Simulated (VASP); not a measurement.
# CoO (R-3m) in VASP: a series of runs

Runs on CoO. Level: PBE+U. Tasks: single point.

Program: VASP 6.6.1. These are calculated values, not measurements. Logs are shortened: lines on timing, memory, paths and dates and some standing lists are left out, and cuts for length are marked.

## Step 1: The cell of the first run

Symmetry: R-3m, No. 166, trigonal system. Conventional cell: a = 3.094 Å, b = 3.094 Å, c = 7.469 Å, α = 90.00°, β = 90.00°, γ = 120.00°. Co (site symmetry -3m) has 6 O at 2.18 Å within 2.9 Å. Within 2.9 Å of O (site symmetry -3m) lie 6 Co at 2.18 Å.

## Step 2: Single point, PBE+U, collinear spin, ferromagnetic start (10.32 Å³/atom)

File INCAR:

```
PREC = Accurate
ENCUT = 700
EDIFF = 1E-6
ISMEAR = 0
SIGMA = 0.02
LREAL = F
LASPH = T
NELM = 200
ALGO = Normal
ISIF = 2
LWAVE = F
LCHARG = F
ISPIN = 2
MAGMOM = 2.88 0.24
LORBIT = 11
LMAXMIX = 4
LDAU = T
LDAUTYPE = 2
LDAUL = 2 -1
LDAUU = 3.32 0
LDAUJ = 0 0
LDAUPRINT = 1
GGA = PE
NBANDS = 22
GGA_COMPAT = F
```

File KPOINTS:

```
regular mesh
0
Gamma
  12 12 12
```

File POSCAR:

```
CoO
1.0
    1.5470929170      0.8932145121      2.4898077390
   -1.5470929170      0.8932145121      2.4898077390
    0.0000000000     -1.7864290242      2.4898077390
Co O
1 1
Direct
    0.0000000000      0.0000000000      0.0000000000
    0.5000000000      0.5000000000      0.5000000000
```

Potentials or basis: VASP PAW PBE potentials, release 64 (Co_sv, O).

The run is started by

```
> cat potpaw_PBE.64/Co_sv/POTCAR potpaw_PBE.64/O/POTCAR > POTCAR
> mpirun -np 1 vasp_std > vasp.out
```

OUTCAR:

```text
PREC = Accurate
   ENCUT = 700
   EDIFF = 1E-6
   ISMEAR = 0
   LREAL = F
   LASPH = T
   NELM = 200
   ISIF = 2
   ISPIN = 2
   LORBIT = 11
   GGA = PE

 ion  position               nearest neighbor table
   1  0.000  0.000  0.000-   2 2.18   2 2.18   2 2.18   2 2.18   2 2.18   2 2.18
   2  0.500  0.500  0.500-   1 2.18   1 2.18   1 2.18   1 2.18   1 2.18   1 2.18

  LATTYP: Found a trigonal (rhomboedric) cell.
 ALAT       =     3.0643875792
 COS(alpha) =     0.4902286725

  Lattice vectors:

 A1 = (   1.5470929170,   0.8932145121,   2.4898077390)
 A2 = (  -1.5470929170,   0.8932145121,   2.4898077390)
 A3 = (   0.0000000000,  -1.7864290242,   2.4898077390)

Analysis of symmetry for initial positions (statically):
=====================================================================
 Subroutine PRICEL returns:
 Original cell was already a primitive cell.

 Routine SETGRP: Setting up the symmetry group for a
 trigonal (rhombohedral) supercell.

 Subroutine GETGRP returns: Found 12 space group operations
 (whereof 12 operations were pure point group operations)
 out of a pool of 12 trial point group operations.

The static configuration has the point symmetry D_3d.

Analysis of symmetry for dynamics (positions and initial velocities):
=====================================================================
 Subroutine PRICEL returns:
 Original cell was already a primitive cell.

 Routine SETGRP: Setting up the symmetry group for a
 trigonal (rhombohedral) supercell.

 Subroutine GETGRP returns: Found 12 space group operations
 (whereof 12 operations were pure point group operations)
 out of a pool of 12 trial point group operations.

The dynamic configuration has the point symmetry D_3d.

Analysis of structural, dynamic, and magnetic symmetry:
=====================================================================
 Subroutine PRICEL returns:
 Original cell was already a primitive cell.

 Routine SETGRP: Setting up the symmetry group for a
[... 172 lines left out ...]
  o =  0.4672  v =  0.0000  0.0000  0.0000  0.0000  0.0000  0.9297  0.0000 -0.0000  0.3683  0.0000      0.0000  0.0000  0.0000  0.0000  0.0000  0.0000  0.0000  0.0000  0.0000  0.0000
  o =  0.4672  v =  0.0000  0.0000  0.0000  0.0000  0.0000 -0.0000  0.3683 -0.0000 -0.0000  0.9297      0.0000  0.0000  0.0000  0.0000  0.0000  0.0000  0.0000  0.0000  0.0000  0.0000
  o =  0.9069  v =  0.0000  0.0000  0.0000  0.0000  0.0000  0.0000  0.0000  1.0000  0.0000  0.0000      0.0000  0.0000  0.0000  0.0000  0.0000  0.0000  0.0000  0.0000  0.0000  0.0000
  o =  0.9213  v =  0.0000 -0.0000  1.0000 -0.0000 -0.0000  0.0000  0.0000  0.0000  0.0000  0.0000      0.0000  0.0000  0.0000  0.0000  0.0000  0.0000  0.0000  0.0000  0.0000  0.0000
  o =  0.9258  v = -0.8128  0.0000 -0.0000 -0.5825 -0.0000  0.0000  0.0000  0.0000  0.0000  0.0000      0.0000  0.0000  0.0000  0.0000  0.0000  0.0000  0.0000  0.0000  0.0000  0.0000
  o =  0.9258  v =  0.0000  0.5825  0.0000 -0.0000  0.8128  0.0000  0.0000  0.0000  0.0000  0.0000      0.0000  0.0000  0.0000  0.0000  0.0000  0.0000  0.0000  0.0000  0.0000  0.0000
  o =  0.9520  v = -0.5825 -0.0000  0.0000  0.8128  0.0000  0.0000  0.0000  0.0000  0.0000  0.0000      0.0000  0.0000  0.0000  0.0000  0.0000  0.0000  0.0000  0.0000  0.0000  0.0000
  o =  0.9520  v =  0.0000 -0.8128  0.0000 -0.0000  0.5825  0.0000  0.0000  0.0000  0.0000  0.0000      0.0000  0.0000  0.0000  0.0000  0.0000  0.0000  0.0000  0.0000  0.0000  0.0000

 number of electron      23.0000000 magnetization       2.9999945

 Free energy of the ion-electron system (eV)
  ---------------------------------------------------
  ext. energy  EPLUGINS =         0.00000000
  ---------------------------------------------------
  free energy    TOTEN  =       -11.19298443 eV

  energy without entropy =      -11.19267081  energy(sigma->0) =      -11.19282762

 E-fermi :   7.9832     XC(G=0): -12.2717

 val. band max:        7.9827215487   @ k =  -0.4167   0.1667   0.1667
 cond. band min:       7.9838871938   @ k =   0.2500   0.1667   0.0000
 fundamental gap:      0.0011656451
 Fermi energy:         7.9831867425

 spin component 1

 k-point     1 :       0.0000    0.0000    0.0000
  band No.  band energies     occupation
      1     -89.0306      1.00000
      2     -52.4255      1.00000
      3     -52.4255      1.00000
      4     -51.9845      1.00000
      5     -11.5035      1.00000
      6       3.2155      1.00000
[... 1193 lines left out ...]
     21      34.9910      0.00000
     22      36.3276      0.00000

 [... further k-points ...]

------------------------ aborting loop because EDIFF is reached ----------------------------------------

  FORCE on cell =-STRESS in cart. coord.  units (eV):
  Direction    XX          YY          ZZ          XY          YZ          ZX
  --------------------------------------------------------------------------------------
  -------------------------------------------------------------------------------------
  Total       -1.2375314     -1.2375314     -1.2639350      0.0000000     -0.0000000      0.0000000
  in kB      -96.0456227    -96.0456227    -98.0948231      0.0000000     -0.0000000      0.0000000
  external PRESSURE =     -96.7286895 kB  Pullay stress =       0.0000000 kB

 VOLUME and BASIS-vectors are now :
 -----------------------------------------------------------------------------
  energy-cutoff  :      700.00
  volume of cell :       20.64
      direct lattice vectors                 reciprocal lattice vectors
     1.547092917  0.893214512  2.489807739     0.323186794  0.186591983  0.133879146
    -1.547092917  0.893214512  2.489807739    -0.323186794  0.186591983  0.133879146
     0.000000000 -1.786429024  2.489807739     0.000000000 -0.373183965  0.133879146

 POSITION                                       TOTAL-FORCE (eV/Angst)
 -----------------------------------------------------------------------------------
      0.00000      0.00000      0.00000        -0.000000      0.000000      0.000000
      0.00000      0.00000      3.73471         0.000000      0.000000     -0.000000
 -----------------------------------------------------------------------------------
    total drift:                                0.000000      0.000000      0.000000

  FREE ENERGIE OF THE ION-ELECTRON SYSTEM (eV)
  ---------------------------------------------------
  free  energy   TOTEN  =       -11.1929844324 eV

  energy  without entropy=      -11.1926708125  energy(sigma->0) =      -11.19282762

 total charge

# of ion       s       p       d       tot
------------------------------------------
    1        2.137   6.054   6.665  14.857
    2        1.549   3.423   0.000   4.971
--------------------------------------------------
tot          3.686   9.477   6.665  19.828

 magnetization (x)

# of ion       s       p       d       tot
------------------------------------------
    1        0.013   0.010   2.659   2.682
    2        0.023   0.218   0.000   0.240
--------------------------------------------------
tot          0.036   0.227   2.659   2.923
```

stdout:

```text
POSCAR found type information on POSCAR CoO
 POSCAR found :  2 types and       2 ions
 scaLAPACK will be used
 LDA part: xc-table for (Slater+PW92), standard interpolation
 POSCAR, INCAR and KPOINTS ok, starting setup
 FFT: planning ... GRIDC
 FFT: planning ... GRID_SOFT
 FFT: planning ... GRID
 WAVECAR not read
 entering main loop
```

Run time: 5.2 min. Hardware: 1 thread of AMD EPYC 7R13 (Zen 3), shared host; peak memory 0.29 GiB.

Results:

| Quantity | Value |
| --- | --- |
| Free energy | -11.1930 eV |
| Pressure | -9.7 GPa |
| Band gap on the k mesh | zero (filled and empty bands overlap) |
| Net moment | 3.00 μB per cell |
| Site moments | Co +2.68; O +0.24 μB |
| Valence electrons inside the program's atomic spheres | Co 14.86; O 4.97 |

Levels at points of the mesh, in eV from the Fermi level:
Spin up:
```
           k point  band 10  band 11  band 12  band 13  band 14  band 15  band 16  band 17
(0.00, 0.00, 0.00)    -3.83    -2.73    -2.73    -2.62     0.66    16.56    16.99    16.99
(0.50, 0.00, 0.00)    -3.50    -3.05    -0.67    -0.62     4.91     8.71    12.87    13.13
(0.50, 0.50, 0.00)    -3.91    -3.80    -3.79    -3.22     5.34     9.48    10.96    14.86
(0.50, 0.50, 0.50)    -4.04    -2.54    -0.65    -0.65     4.85     8.92    12.68    12.68
```
Spin down:
```tsv
k point	band 8	band 9	band 10	band 11	band 12	band 13
(0.00, 0.00, 0.00)	-2.28	-2.19	-0.81	-0.81	1.18	1.50
(0.50, 0.00, 0.00)	-3.83	-1.38	0.01	0.45	3.61	3.71
(0.50, 0.50, 0.00)	-3.39	-2.57	-0.51	0.26	2.05	2.23
(0.50, 0.50, 0.50)	-4.05	-1.08	0.36	0.36	3.62	3.62
```

Eigenvalues of the final occupation matrices:
```tsv
site	spin	trace	eigenvalues
site 1 d	1	4.68	0.92 0.93 0.93 0.95 0.95
site 1 d	2	2.01	0.09 0.09 0.47 0.47 0.91
```

Caveat: the cell stands under tension; a cell with one magnetic atom can't hold antiferromagnetic order, which such compounds often take. The state reached can hang on the start; a lower one may exist.

## Step 3: Single point, PBE+U, collinear spin, ferromagnetic start

This run uses another cell than the first one, of 8.87 Å³/atom.

File INCAR:

```
PREC = Accurate
ENCUT = 700
EDIFF = 1E-6
ISMEAR = 0
SIGMA = 0.02
LREAL = False
LASPH = True
NELM = 200
ALGO = Normal
ISIF = 2
LWAVE = False
LCHARG = False
ISPIN = 2
MAGMOM = 2.82 0.28
LORBIT = 11
LMAXMIX = 4
LDAU = True
LDAUTYPE = 2
LDAUL = 2 -1
LDAUU = 3.32 0
LDAUJ = 0 0
LDAUPRINT = 1
GGA = PE
NBANDS = 22
GGA_COMPAT = False
```

File KPOINTS:

```
Automatic mesh
0
Gamma
  12 12 12
```

File POSCAR:

```
CoO
1.0
    1.4705769754      0.8490380126      2.3669432342
   -1.4705769754      0.8490380126      2.3669432342
    0.0000000000     -1.6980760252      2.3669432342
Co O
1 1
Direct
    0.0000000000      0.0000000000      0.0000000000
    0.5000000000      0.5000000000      0.5000000000
```

Potentials or basis: VASP PAW PBE potentials, release 64 (Co_sv, O).

The run is started by

```
> cat potpaw_PBE.64/Co_sv/POTCAR potpaw_PBE.64/O/POTCAR > POTCAR
> mpirun -np 1 vasp_std > vasp.out
```

Wall time 5.9 min (1 thread of Intel Xeon Platinum 8375C at 2.90GHz (Ice Lake), shared host); peak memory 0.3 GiB.

Results (log left out):

- Free energy: -11.1122 eV
- Pressure: 21.0 GPa
- Band gap on the k mesh: zero (filled and empty bands overlap)
- Net moment: 3.00 μB per cell
- Site moments: Co +2.67; O +0.27 μB
- Valence electrons inside the program's atomic spheres: Co 14.94; O 5.06

Stress tensor (GPa, compression positive):
```
21.56  0.00  0.00
 0.00 21.56  0.00
 0.00  0.00 19.84
```

Levels at points of the mesh, in eV from the Fermi level:
Spin up:
```csv
k point,band 11,band 12,band 13,band 14,band 15,band 16
"(0.00, 0.00, 0.00)",-3.29,-3.29,-3.16,1.56,17.11,18.14
"(0.50, 0.00, 0.00)",-2.97,-0.35,-0.32,5.31,10.21,13.93
"(0.50, 0.50, 0.00)",-3.75,-3.72,-3.14,6.44,10.53,11.62
"(0.50, 0.50, 0.50)",-2.41,-0.34,-0.34,5.24,10.45,13.75
```
Spin down:
```tsv
k point	band 7	band 8	band 9	band 10	band 11	band 12	band 13	band 14
(0.00, 0.00, 0.00)	-2.77	-2.68	-2.52	-1.06	-1.06	1.33	1.33	2.09
(0.50, 0.00, 0.00)	-4.87	-4.74	-1.32	0.02	0.55	4.06	4.17	5.58
(0.50, 0.50, 0.00)	-4.19	-4.08	-3.04	-0.47	0.36	2.02	2.50	7.37
(0.50, 0.50, 0.50)	-4.96	-4.96	-0.92	0.39	0.39	4.08	4.08	5.49
```

Eigenvalues of the final occupation matrices:
```
    site  spin  trace               eigenvalues
site 1 d     1   4.69  0.92 0.93 0.93 0.96 0.96
site 1 d     2   2.04  0.10 0.10 0.47 0.47 0.90
```

Caveat: the cell stands under pressure; a cell with one magnetic atom can't hold antiferromagnetic order, which such compounds often take.

## Step 4: Single point, PBE+U, collinear spin, ferromagnetic start

This run uses another cell than the first one, of 8.14 Å³/atom.

File INCAR:

```
SYSTEM = CoO
PREC = Accurate
ENCUT = 700
EDIFF = 1E-6
ISMEAR = 0
SIGMA = 0.02
LREAL = .FALSE.
LASPH = .TRUE.
NELM = 200
ALGO = Normal
ISIF = 2
LWAVE = .FALSE.
LCHARG = .TRUE.
ISPIN = 2
MAGMOM = 2.82 0.28
LORBIT = 11
LMAXMIX = 4
LDAU = .TRUE.
LDAUTYPE = 2
LDAUL = 2 -1
LDAUU = 3.32 0
LDAUJ = 0 0
LDAUPRINT = 1
GGA = PE
LELF = .TRUE.
LVHAR = .TRUE.
NBANDS = 22
GGA_COMPAT = .FALSE.
```

File KPOINTS:

```
regular mesh
0
G
  12 12 12
  0 0 0
```

File POSCAR:

```
CoO
1.0
    1.4288838134      0.8249664542      2.3007894517
   -1.4288838134      0.8249664542      2.3007894517
    0.0000000000     -1.6499329086      2.3007894517
Co O
1 1
Direct
    0.0000000000      0.0000000000      0.0000000000
    0.5000000000      0.5000000000      0.5000000000
```

Potentials or basis: VASP PAW PBE potentials, release 64 (Co_sv, O).

The run is started by

```
> cat potpaw_PBE.64/Co_sv/POTCAR potpaw_PBE.64/O/POTCAR > POTCAR
> mpirun -np 1 vasp_std > vasp.out
```

OUTCAR:

```text
SYSTEM = CoO
   PREC = Accurate
   ENCUT = 700
   EDIFF = 1E-6
   ISMEAR = 0
   LREAL = .FALSE.
   LASPH = .TRUE.
   NELM = 200
   ISIF = 2
   ISPIN = 2
   LORBIT = 11
   GGA = PE

 ion  position               nearest neighbor table
   1  0.000  0.000  0.000-   2 2.01   2 2.01   2 2.01   2 2.01   2 2.01   2 2.01
   2  0.500  0.500  0.500-   1 2.01   1 2.01   1 2.01   1 2.01   1 2.01   1 2.01

  LATTYP: Found a trigonal (rhomboedric) cell.
 ALAT       =     2.8312383693
 COS(alpha) =     0.4905859041

  Lattice vectors:

 A1 = (   1.4288838134,   0.8249664542,   2.3007894517)
 A2 = (  -1.4288838134,   0.8249664542,   2.3007894517)
 A3 = (   0.0000000000,  -1.6499329086,   2.3007894517)

Analysis of symmetry for initial positions (statically):
=====================================================================
 Subroutine PRICEL returns:
 Original cell was already a primitive cell.

 Routine SETGRP: Setting up the symmetry group for a
 trigonal (rhombohedral) supercell.

 Subroutine GETGRP returns: Found 12 space group operations
 (whereof 12 operations were pure point group operations)
[... 1426 lines left out ...]
     22      43.9880      0.00000

 [... further k-points ...]

------------------------ aborting loop because EDIFF is reached ----------------------------------------

  FORCE on cell =-STRESS in cart. coord.  units (eV):
  Direction    XX          YY          ZZ          XY          YZ          ZX
  --------------------------------------------------------------------------------------
  -------------------------------------------------------------------------------------
  Total        5.0782297      5.0782297      4.7979741      0.0000000     -0.0000000      0.0000000
  in kB      499.9903167    499.9903166    472.3970205      0.0000000     -0.0000000      0.0000000
  external PRESSURE =     490.7925513 kB  Pullay stress =       0.0000000 kB

 VOLUME and BASIS-vectors are now :
 -----------------------------------------------------------------------------
  energy-cutoff  :      700.00
  volume of cell :       16.27
      direct lattice vectors                 reciprocal lattice vectors
     1.428883813  0.824966454  2.300789452     0.349923482  0.202028417  0.144877808
    -1.428883813  0.824966454  2.300789452    -0.349923482  0.202028417  0.144877808
     0.000000000 -1.649932909  2.300789452     0.000000000 -0.404056834  0.144877808

 POSITION                                       TOTAL-FORCE (eV/Angst)
 -----------------------------------------------------------------------------------
      0.00000      0.00000      0.00000         0.000000      0.000000      0.000000
      0.00000     -0.00000      3.45118         0.000000     -0.000000     -0.000000
 -----------------------------------------------------------------------------------
    total drift:                               -0.000000     -0.000000     -0.000000

  FREE ENERGIE OF THE ION-ELECTRON SYSTEM (eV)
  ---------------------------------------------------
  free  energy   TOTEN  =       -10.7930006453 eV

  energy  without entropy=      -10.7927118462  energy(sigma->0) =      -10.79285625

 total charge

# of ion       s       p       d       tot
------------------------------------------
    1        2.168   6.100   6.738  15.005
    2        1.551   3.563   0.000   5.113
--------------------------------------------------
tot          3.718   9.662   6.738  20.118

 magnetization (x)

# of ion       s       p       d       tot
------------------------------------------
    1        0.015   0.013   2.635   2.663
    2        0.032   0.251   0.000   0.283
--------------------------------------------------
tot          0.047   0.264   2.635   2.946
```

OSZICAR:

```text
N       E                     dE             d eps       ncg     rms          rms(c)
DAV:   1     0.266964365104E+03    0.26696E+03   -0.14538E+04 21436   0.307E+03
DAV:   2    -0.591469417858E+00   -0.26756E+03   -0.25360E+03 24874   0.724E+02
DAV:   3    -0.121342779784E+02   -0.11543E+02   -0.11474E+02 23140   0.133E+02
DAV:   4    -0.122355415513E+02   -0.10126E+00   -0.10120E+00 20222   0.104E+01
DAV:   5    -0.122386618020E+02   -0.31203E-02   -0.31202E-02 22556   0.196E+00    0.188E+01
DAV:   6    -0.106212937660E+02    0.16174E+01   -0.13627E+01 27406   0.788E+01    0.240E+01
DAV:   7    -0.106152963557E+02    0.59974E-02   -0.19094E+00 23618   0.383E+01    0.116E+01
DAV:   8    -0.106562164800E+02   -0.40920E-01   -0.14139E-01 21372   0.419E+00    0.690E+00
DAV:   9    -0.107310977911E+02   -0.74881E-01   -0.39650E-01 25378   0.473E+00    0.203E+00
DAV:  10    -0.107610508681E+02   -0.29953E-01   -0.44571E-02 22722   0.266E+00    0.132E+00
DAV:  11    -0.107814083113E+02   -0.20357E-01   -0.45152E-02 25420   0.253E+00    0.655E-01
DAV:  12    -0.107905314104E+02   -0.91231E-02   -0.16697E-02 25152   0.923E-01    0.323E-01
DAV:  13    -0.107919614267E+02   -0.14300E-02   -0.23714E-03 25920   0.636E-01    0.217E-01
DAV:  14    -0.107929736611E+02   -0.10122E-02   -0.42171E-03 25252   0.671E-01    0.935E-02
DAV:  15    -0.107929915734E+02   -0.17912E-04   -0.15546E-04 24024   0.266E-01    0.220E-02
DAV:  16    -0.107929977293E+02   -0.61559E-05   -0.24351E-05 22456   0.454E-02    0.112E-02
DAV:  17    -0.107930002066E+02   -0.24773E-05   -0.64686E-06 16890   0.300E-02    0.491E-03
DAV:  18    -0.107930006453E+02   -0.43871E-06   -0.16854E-06 11068   0.123E-02
   1 F= -.10793001E+02 E0= -.10792856E+02  d E =-.288799E-03  mag=     3.0000
```

stdout:

```text
POSCAR found type information on POSCAR CoO
 POSCAR found :  2 types and       2 ions
 scaLAPACK will be used
 LDA part: xc-table for (Slater+PW92), standard interpolation
 POSCAR, INCAR and KPOINTS ok, starting setup
 FFT: planning ... GRIDC
 FFT: planning ... GRID_SOFT
 FFT: planning ... GRID
 WAVECAR not read
 entering main loop
```

Wall time 3 min (1 thread of Intel Xeon Platinum 8259CL at 2.50GHz (Skylake/Cascade Lake), shared host); peak memory 0.26 GiB.

What came out:

```
Free energy                                           : -10.7930 eV
Pressure                                              : 49.1 GPa
Band gap on the k mesh                                : zero (filled and empty bands overlap)
Net moment                                            : 3.00 μB per cell
Site moments                                          : Co +2.66; O +0.28 μB
Valence electrons inside the program's atomic spheres : Co 15.01; O 5.11
```

Eigenvalues of the final occupation matrices:
```tsv
site	spin	trace	eigenvalues
site 1 d	1	4.70	0.92 0.93 0.93 0.97 0.97
site 1 d	2	2.06	0.12 0.12 0.47 0.47 0.90
```

Caveat: the cell stands under pressure; a cell with one magnetic atom can't hold antiferromagnetic order, which such compounds often take.

## Step 5: The runs side by side

```tsv
cell	gap on the mesh (eV)	pressure (GPa)	moment (μB)
a = 3.064 Å, angles 60.6°, 2 atoms	none	-9.7	3.00
a = 2.913 Å, angles 60.6°, 2 atoms	none	21.0	3.00
a = 2.831 Å, angles 60.6°, 2 atoms	none	49.1	3.00
```

Alike in all rows: task single point; level PBE+U; potentials or basis VASP PAW PBE potentials, release 64 (Co_sv, O); spin collinear, ferromagnetic start; Co d U = 3.32 eV; k mesh 12 × 12 × 12; cutoff (eV) 700; smearing gaussian 0.02 eV.

Caveats: a cell with one magnetic atom can't hold antiferromagnetic order, which such compounds often take; the cell stands under pressure (at least some runs); the cell stands under tension (at least some runs).

Absolute energies hang on the potentials; compare differences alone.
